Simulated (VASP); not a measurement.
Input of a VASP 6.6.1 run:

The input INCAR:

```
SYSTEM = MoS2
PREC = Accurate
ENCUT = 400
EDIFF = 1E-6
ISMEAR = 0
SIGMA = 0.04
LREAL = .FALSE.
LASPH = .TRUE.
NELM = 120
ALGO = Normal
ISIF = 2
LWAVE = .FALSE.
LCHARG = .FALSE.
LDIPOL = .TRUE.
IDIPOL = 3
DIPOL = 0.5 0.5 0.377
GGA = PS
IVDW = 13
NBANDS = 20
GGA_COMPAT = .FALSE.
NELMDL = -8
```

Contents of KPOINTS:

```
Automatic mesh
0
G
  12 12 1
  0 0 0
```

File POSCAR:

```
MoS2
1.0
    3.1552981984      0.0000000000      0.0000000000
   -1.5776490992      2.7325683963      0.0000000000
    0.0000000000      0.0000000000     24.5200000000
S Mo
2 1
Direct
    0.6666666667      0.3333333333      0.3136520231
    0.6666666667      0.3333333333      0.4400490914
    0.3333333333      0.6666666667      0.3769242818
```

Potentials or basis: VASP PAW PBE potentials, release 64 (S, Mo_sv).

The run is started by

```console
$ cat potpaw_PBE.64/S/POTCAR potpaw_PBE.64/Mo_sv/POTCAR > POTCAR
$ mpirun -np 1 vasp_std > vasp.out
```

Q: Predict the band gap on the k mesh.

A: 1.75 eV.

Q: Predict the largest force.

A: 0.057 eV/Å.

Q: What does it give for the dispersion energy per atom?

A: -0.169 eV.

Forces in eV/Å, atoms in the order of the input:
```
S    0.000  0.000  0.003
S    0.000  0.000  0.054
Mo   0.000  0.000 -0.057
```

Caveat: the PAW data sets were made with another functional, which shifts forces and pressure a little.

Timing: the PBEsol+D4 single point behind this (3 atoms in its input) took 2.8 min of wall time on one MPI rank of AMD EPYC 7R43 (Zen 3). The host was shared, so the time is rough.
